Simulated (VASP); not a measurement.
# ScAlN2 (P4/nmm) in VASP: relaxation of cell and atoms with PBE

Aim: the relaxation of cell and atoms of ScAlN2 with PBE.

All numbers are computed with VASP 6.6.1; they aren't measurements. Logs are shortened: lines on timing, memory, paths and dates and some standing lists are left out, and cuts for length are marked.

### Step 1. The cell of the first run

Symmetry: P4/nmm, No. 129, tetragonal system. Conventional cell: a = 3.608 Å, b = 3.608 Å, c = 8.123 Å, α = 90.00°, β = 90.00°, γ = 90.00°. Within 3.4 Å of Sc (site symmetry 4mm) lie 8 N at 2.60 to 2.71 Å and 4 Al at 2.72 Å. Al (site symmetry -4m2) has 4 N at 2.37 Å and 4 Al at 2.55 Å and 4 Sc at 2.72 Å within 3.1 Å. Within 3.4 Å of N (site symmetry -4m2) lie 8 N at 2.55 to 3.10 Å and 4 Sc at 2.71 Å. N (site symmetry 4mm) has 4 Al at 2.37 Å and 4 Sc at 2.60 Å and 4 N at 3.10 Å within 3.1 Å.

The cell was generated, and may not be a known phase.

### Step 2. Relaxation of cell and atoms, PBE

INCAR reads:

```
PREC = Accurate
ENCUT = 600
EDIFF = 1E-7
ISMEAR = 0
SIGMA = 0.15
LREAL = False
LASPH = True
NELM = 120
ALGO = Normal
ISIF = 3
LWAVE = False
LCHARG = False
GGA = PE
IBRION = 2
NSW = 36
EDIFFG = -0.08
GGA_COMPAT = False
NELMIN = 4
```

KPOINTS reads:

```
Automatic mesh
0
Gamma
  3 3 2
```

POSCAR reads:

```
ScAlN2
1.0
    3.6076639700      0.0000000000      0.0000000000
    0.0000000000      3.6076639700      0.0000000000
    0.0000000000      0.0000000000      8.1234828100
Sc Al N
2 2 4
Direct
    0.0000000000      0.5000000000      0.7507630000
    0.5000000000      0.0000000000      0.2492370000
    0.0000000000      0.0000000000      0.5000000000
    0.5000000000      0.5000000000      0.5000000000
    0.0000000000      0.0000000000      0.0000000000
    0.5000000000      0.5000000000      0.0000000000
    0.0000000000      0.5000000000      0.3100030100
    0.5000000000      0.0000000000      0.6899969900
```

Potentials or basis: VASP PAW PBE potentials, release 64 (Sc_sv, Al, N).

Run with:

```sh
> cat potpaw_PBE.64/Sc_sv/POTCAR potpaw_PBE.64/Al/POTCAR potpaw_PBE.64/N/POTCAR > POTCAR
> mpirun -np 1 vasp_std > vasp.out
```

OUTCAR:

```text
PREC = Accurate
   ENCUT = 600
   EDIFF = 1E-7
   ISMEAR = 0
   LREAL = False
   LASPH = True
   NELM = 120
   ISIF = 3
   GGA = PE
   IBRION = 2
   NSW = 36
   EDIFFG = -0.08
   NELMIN = 4

 ion  position               nearest neighbor table
   1  0.000  0.500  0.751-   8 2.60   8 2.60   8 2.60   8 2.60   4 2.72   4 2.72   3 2.72   3 2.72

   2  0.500  0.000  0.249-   7 2.60   7 2.60   7 2.60   7 2.60   4 2.72   3 2.72   3 2.72   4 2.72

   3  0.000  0.000  0.500-   7 2.37   8 2.37   7 2.37   8 2.37   4 2.55   4 2.55   4 2.55   4 2.55
                             2 2.72   1 2.72   2 2.72   1 2.72
   4  0.500  0.500  0.500-   7 2.37   8 2.37   8 2.37   7 2.37   3 2.55   3 2.55   3 2.55   3 2.55
                             1 2.72   2 2.72   2 2.72   1 2.72
   5  0.000  0.000  0.000-
   6  0.500  0.500  0.000-
   7  0.000  0.500  0.310-   3 2.37   4 2.37   3 2.37   4 2.37   2 2.60   2 2.60   2 2.60   2 2.60

   8  0.500  0.000  0.690-   3 2.37   4 2.37   4 2.37   3 2.37   1 2.60   1 2.60   1 2.60   1 2.60

  LATTYP: Found a simple tetragonal cell.
 ALAT       =     3.6076639700
 C/A-ratio  =     2.2517293400

  Lattice vectors:

 A1 = (   3.6076639700,   0.0000000000,   0.0000000000)
 A2 = (   0.0000000000,   3.6076639700,   0.0000000000)
 A3 = (   0.0000000000,   0.0000000000,   8.1234828100)

Analysis of symmetry for initial positions (statically):
=====================================================================
 Subroutine PRICEL returns:
 Original cell was already a primitive cell.

 Routine SETGRP: Setting up the symmetry group for a
 simple tetragonal supercell.

 Subroutine GETGRP returns: Found 16 space group operations
 (whereof  8 operations were pure point group operations)
 out of a pool of 16 trial point group operations.

The static configuration has the point symmetry D_2d.
 The point group associated with its full space group is D_4h.

Analysis of symmetry for dynamics (positions and initial velocities):
=====================================================================
 Subroutine PRICEL returns:
 Original cell was already a primitive cell.

 Routine SETGRP: Setting up the symmetry group for a
 simple tetragonal supercell.

 Subroutine GETGRP returns: Found 16 space group operations
 (whereof  8 operations were pure point group operations)
 out of a pool of 16 trial point group operations.

The dynamic configuration has the point symmetry D_2d.
 The point group associated with its full space group is D_4h.

 Subroutine INISYM returns: Found 16 space group operations
 (whereof  8 operations are pure point group operations),
 and found     1 'primitive' translations

----------------------------------------------------------------------------------------

                                     Primitive cell

  volume of cell :     105.7291

  direct lattice vectors                    reciprocal lattice vectors
     3.607663970  0.000000000  0.000000000     0.277187678  0.000000000  0.000000000
     0.000000000  3.607663970  0.000000000     0.000000000  0.277187678  0.000000000
     0.000000000  0.000000000  8.123482810     0.000000000  0.000000000  0.123099910

  length of vectors
     3.607663970  3.607663970  8.123482810     0.277187678  0.277187678  0.123099910

  position of ions in fractional coordinates (direct lattice)
     0.000000000  0.500000000  0.750763000
     0.500000000  0.000000000  0.249237000
     0.000000000  0.000000000  0.500000000
     0.500000000  0.500000000  0.500000000
     0.000000000  0.000000000  0.000000000
     0.500000000  0.500000000  0.000000000
     0.000000000  0.500000000  0.310003010
     0.500000000  0.000000000  0.689996990

  ion indices of the primitive-cell ions
   primitive index   ion index
                 1           1
                 2           2
                 3           3
                 4           4
                 5           5
                 6           6
                 7           7
                 8           8

----------------------------------------------------------------------------------------

 KPOINTS: Automatic mesh

Automatic generation of k-mesh.
 Grid dimensions read from file:
 generate k-points for:    3    3    2

 Generating k-lattice:

  Cartesian coordinates                     Fractional coordinates (reciprocal lattice)
     0.092395893  0.000000000  0.000000000     0.333333333  0.000000000  0.000000000
     0.000000000  0.092395893  0.000000000     0.000000000  0.333333333  0.000000000
     0.000000000  0.000000000  0.061549955     0.000000000  0.000000000  0.500000000

  Length of vectors
     0.092395893  0.092395893  0.061549955

  Shift w.r.t. Gamma in fractional coordinates (k-lattice)
     0.000000000  0.000000000  0.000000000

 Subroutine IBZKPT returns following result:
 ===========================================

 Found      6 irreducible k-points:

 Following reciprocal coordinates:
            Coordinates               Weight
  0.000000  0.000000  0.000000      1.000000
  0.333333  0.000000  0.000000      4.000000
  0.333333  0.333333  0.000000      4.000000
  0.000000  0.000000  0.500000      1.000000
  0.333333  0.000000  0.500000      4.000000
  0.333333  0.333333  0.500000      4.000000
   k-points           NKPTS =      6   k-points in BZ     NKDIM =      6   number of bands    NBANDS=     29
   number of dos      NEDOS =    301   number of ions     NIONS =      8
   total plane-waves  NPLWV =  63000
   dimension x,y,z NGX =    30 NGY =   30 NGZ =   70
   dimension x,y,z NGXF=    60 NGYF=   60 NGZF=  140
   ions per type =               2   2   4
   NGX,Y,Z   is equivalent  to a cutoff of  13.82, 13.82, 14.33 a.u.
   NGXF,Y,Z  is equivalent  to a cutoff of  27.65, 27.65, 28.65 a.u.
 SYSTEM =  unknown system
   PREC   = accura    normal or accurate (medium, high low for compatibility)
   ISTART =      0    job   : 0-new  1-cont  2-samecut
   ICHARG =      2    charge: 1-file 2-atom 10-const
   ISPIN  =      1    spin polarized calculation?
   LNONCOLLINEAR =      F non collinear calculations
   LSORBIT =      F    spin-orbit coupling
   LASPH  =      T    aspherical Exc in radial PAW
   ENCUT  =  600.0 eV  44.10 Ry    6.64 a.u.   7.21  7.21 16.22*2*pi/ulx,y,z
   NELM   =    120;   NELMIN=  4; NELMDL= -5     # of ELM steps
   EDIFF  = 0.1E-06   stopping-criterion for ELM
   LREAL  =      F    real-space projection
   EDIFFG = -.8E-01   stopping-criterion for IOM
   NSW    =     36    number of steps for IOM
   IBRION =      2    ionic relax: 0-MD 1-quasi-New 2-CG
   NFREE  =      1    steps in history (QN), initial steepest desc. (CG)
   ISIF   =      3    stress and relaxation
   ISYM   =      2    0-nonsym 1-usesym 2-fastsym
   POTIM  = 0.5000    time-step for ionic-motion
   TEBEG  =    0.0;   TEEND  =   0.0 temperature during run
   PSTRESS=    0.0 pullay stress
   NELECT =      48.0000    total number of electrons
   NUPDOWN=      -1.0000    fix difference up-down
   EMIN   =  10.00;   EMAX   =-10.00  energy-range for DOS
   EFERMI =   0.00;   METHOD = LEGACY
   ISMEAR =     0;   SIGMA  =   0.15  broadening in eV -4-tet -1-fermi 0-gaus
   EFERMI_NEDOS =   21; number of points for ismear=-14 and -15
   IALGO  =     38    algorithm
   IMIX   =      4    mixing-type and parameters
     AMIX     =   0.40;   BMIX     =  1.00
     AMIX_MAG =   1.60;   BMIX_MAG =  1.00
  volume/ion in A,a.u.               =      13.22        89.19
  Fermi-wavevector in a.u.,A,eV,Ry     =   1.258222  2.377694 21.539674  1.583121
  Thomas-Fermi vector in A             =   2.391842
   LORBIT       =      0    0 simple, 1 ext, 2 COOP (PROOUT), +10 PAW based schemes
   GGA     = PE    functional components
   LHFCALC =     F    Hartree Fock is set to
   AEXX    =    0.0000 exact exchange contribution
   IVDW    =     0    specifies the selected vdW correction
   LEPSILON=     F    determine dielectric tensor
   LRPA    =     F    only Hartree local field effects (RPA)
 conjugate gradient relaxation of ions
 non-spin polarized calculation
 Gauss-broadening in eV      SIGMA  =   0.15
  energy-cutoff  :      600.00
  volume of cell :      105.73
 maximum number of plane-waves:      3540
 NGX is ok and might be reduce to    30

--------------------------------------- Ionic step        1  -------------------------------------------

 number of electron      47.9999998 magnetization

 Free energy of the ion-electron system (eV)
  ---------------------------------------------------
  ext. energy  EPLUGINS =         0.00000000
  ---------------------------------------------------
  free energy    TOTEN  =       -46.62766528 eV

  energy without entropy =      -46.55248667  energy(sigma->0) =      -46.59007597

------------------------ aborting loop because EDIFF is reached ----------------------------------------

  FORCE on cell =-STRESS in cart. coord.  units (eV):
  Direction    XX          YY          ZZ          XY          YZ          ZX
  --------------------------------------------------------------------------------------
  -------------------------------------------------------------------------------------
  Total      -14.6167567    -14.6167567      7.3598647      0.0000000      0.0000000      0.0000000
  in kB     -221.4966578   -221.4966578    111.5285327      0.0000000      0.0000000      0.0000000
  external PRESSURE =    -110.4882609 kB  Pullay stress =       0.0000000 kB
[... 107 lines left out ...]
  FREE ENERGIE OF THE ION-ELECTRON SYSTEM (eV)
  ---------------------------------------------------
  free  energy   TOTEN  =       -52.8107314997 eV

  energy  without entropy=      -52.7451660381  energy(sigma->0) =      -52.77794877

[... ionic steps 4 to 27 ...]

--------------------------------------- Ionic step       28  -------------------------------------------

 number of electron      47.9999997 magnetization

------------------------ aborting loop because EDIFF is reached ----------------------------------------

  FORCE on cell =-STRESS in cart. coord.  units (eV):
  Direction    XX          YY          ZZ          XY          YZ          ZX
  --------------------------------------------------------------------------------------
  -------------------------------------------------------------------------------------
  Total        0.1888386      0.1888386     -0.1946324      0.0000000      0.0000000      0.0000000
  in kB        3.6984064      3.6984064     -3.8118778      0.0000000      0.0000000      0.0000000
  external PRESSURE =       1.1949783 kB  Pullay stress =       0.0000000 kB
[... 69 lines left out ...]
  energy  without entropy=      -64.0169137284  energy(sigma->0) =      -64.01698939

--------------------------------------- Ionic step       30  -------------------------------------------

 number of electron      47.9999996 magnetization

 Free energy of the ion-electron system (eV)
  ---------------------------------------------------
  ext. energy  EPLUGINS =         0.00000000
  ---------------------------------------------------
  free energy    TOTEN  =       -64.01784612 eV

  energy without entropy =      -64.01769204  energy(sigma->0) =      -64.01776908

 E-fermi :   7.6564     XC(G=0): -11.8989

 val. band max:        7.3255566190   @ k =   0.0000   0.0000   0.0000
 cond. band min:       7.9620058614   @ k =   0.0000   0.0000   0.0000
 fundamental gap:      0.6364492424
 Fermi energy:         7.6563861194

 k-point     1 :       0.0000    0.0000    0.0000
  band No.  band energies     occupation
      1     -40.6630      2.00000
      2     -40.5573      2.00000
      3     -19.5609      2.00000
      4     -19.5609      2.00000
      5     -19.4487      2.00000
      6     -19.3364      2.00000
[... 216 lines left out ...]
  FREE ENERGIE OF THE ION-ELECTRON SYSTEM (eV)
  ---------------------------------------------------
  free  energy   TOTEN  =       -64.0178461159 eV

  energy  without entropy=      -64.0176920382  energy(sigma->0) =      -64.01776908

 reached required accuracy - stopping structural energy minimisation
```

Run time: 12 min. Hardware: 1 thread of Intel Xeon 8481C, shared host; peak memory 0.27 GiB.

Results:

| Property | Result |
| --- | --- |
| Free energy | -64.0178 eV |
| Relaxed volume | 10.23 Å³/atom |
| Relaxed cell | a = 4.319 Å, b = 4.319 Å, c = 4.386 Å, α = 90.00°, β = 90.00°, γ = 90.00° |
| Space group after relaxing (to 0.1 Å) | P4/mmm (No. 123) |
| Energy gained by relaxing | 2173.8 meV/atom |
| Ionic steps | 30 |
| Pressure after relaxing | 0.1 GPa |
| Largest force after relaxing | 0.061 eV/Å |
| Band gap on the k mesh | 0.64 eV |

Forces on the atoms (eV/Å):
```
Sc   0.000  0.000  0.061
Sc   0.000  0.000 -0.061
Al   0.000  0.000  0.000
Al   0.000  0.000  0.000
N    0.000  0.000  0.000
N    0.000  0.000  0.000
N    0.000  0.000  0.017
N    0.000  0.000 -0.017
```

The path:
```
step  energy change (eV)  largest force (eV/Å)  pressure (GPa)  volume (Å³)
   1              0.0000                7.5777          -11.05       105.73
   2             -5.9518                2.3077           -8.15        91.81
   3             -6.1831                1.5275           -3.78        89.34
   4             -6.1957                1.3125           -2.05        88.54
   5             -7.1363                1.7187            6.96        85.11
   6             -7.3695                2.0491           13.24        83.43
   7             -7.5698                2.3861           28.57        79.94
   8             -7.8372                2.4186           28.92        80.50
   9             -8.4721                2.5677           29.06        82.07
  10             -9.6097                3.0320           28.83        84.71
  11            -12.8976                3.0571           14.78        87.59
  12            -11.6543               12.6162           32.32        81.49
  13            -13.4480                4.0096           -1.02        87.66
  14            -15.9794                4.0211           -5.78        85.83
  15            -15.9684                5.0550            0.40        84.37
  16            -16.1148                4.3524           -3.91        85.20
  17            -16.8192                1.8169           -6.50        85.60
  18            -16.8295                1.4164           -6.49        85.64
  19            -17.2749                0.5227           -1.53        82.57
  20            -17.3599                0.1453            3.29        80.63
  21            -17.3600                0.1558            3.60        80.53
  22            -17.3869                0.1326           -0.32        81.98
  23            -17.3869                0.1299           -0.80        82.13
  24            -17.3870                0.1311           -0.56        82.06
  25            -17.3869                0.1307           -0.71        82.09
  26            -17.3890                0.1018           -0.26        81.93
  27            -17.3894                0.0849            0.12        81.83
  28            -17.3894                0.0807            0.12        81.81
  29            -17.3894                0.0830            0.08        81.82
  30            -17.3902                0.0612            0.06        81.83
```

Final structure:
```
Sc Al N
1.0
     4.31925    0.00000    0.00000
     0.00000    4.31925    0.00000
     0.00000    0.00000    4.38600
Sc Al N
2 2 4
Direct
  0.00000 0.50000 0.99709
  0.50000 0.00000 0.00291
  0.00000 0.00000 0.50000
  0.50000 0.50000 0.50000
  0.00000 0.00000 0.00000
  0.50000 0.50000 0.00000
  0.00000 0.50000 0.49907
  0.50000 0.00000 0.50093
```

Levels at points of the mesh, in eV from the valence-band top:
| k point | band 20 | band 21 | band 22 | band 23 | band 24 | band 25 | band 26 | band 27 | band 28 | band 29 |
| --- | --- | --- | --- | --- | --- | --- | --- | --- | --- | --- |
| (0.00, 0.00, 0.00) | -1.28 | -0.79 | -0.05 | 0.00 | 0.00 | 0.64 | 1.15 | 1.15 | 1.94 | 2.20 |
| (0.00, 0.00, 0.50) | -2.25 | -2.12 | -2.12 | -0.45 | -0.45 | 0.88 | 3.71 | 3.71 | 4.54 | 5.03 |

Caveat: the k points lie up to 0.72 Å⁻¹ apart in the final cell; the volume moved by over 15 % at a fixed basis, so the end points are rough; semilocal functionals underestimate gaps, and a narrow one can read as zero; the relaxation stopped at a loose force limit of 0.08 eV/Å, so its end isn't a converged minimum. A k mesh can miss the band edges.
